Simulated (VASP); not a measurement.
Runs of VASP 6.6.1 on Na. The structure is that of space group P6_3/mmc (No. 194), or close to it. The cells are those of the table. This isn't the form of Na at room conditions, which is bcc.

| cell | gap on the mesh (eV) | pressure (GPa) |
| --- | --- | --- |
| a = 3.716, b = 3.716, c = 6.071 Å, angles 90.0, 90.0, 120.0°, 2 atoms | none | (a) |
| a = 3.767, b = 3.767, c = 6.154 Å, angles 90.0, 90.0, 120.0°, 2 atoms | none | -0.8 |
| a = 3.610, b = 3.610, c = 5.897 Å, angles 90.0, 90.0, 120.0°, 2 atoms | none | 0.1 |
| a = 3.664, b = 3.664, c = 5.985 Å, angles 90.0, 90.0, 120.0°, 2 atoms | none | -0.3 |

Alike in all rows: task single point; level LDA; potentials or basis VASP PAW LDA potentials, release 64 (Na_pv); no spin polarisation; k mesh 9 × 9 × 5; cutoff (eV) 500; smearing fermi-dirac 0.15 eV.

Estimate the missing entries.

(a) -0.6.

A gap of «none» marks levels without a gap at the run's occupations.

Timing: 4 timed runs behind this (LDA single point; inputs of 2 atoms) took 14 to 38 s of wall time each, on one MPI rank of Intel Xeon 8481C or Intel Xeon Platinum 8375C (Ice Lake). Launch command: `mpirun -np 1 vasp_std > vasp.out`. The hosts were shared, so the times are rough.
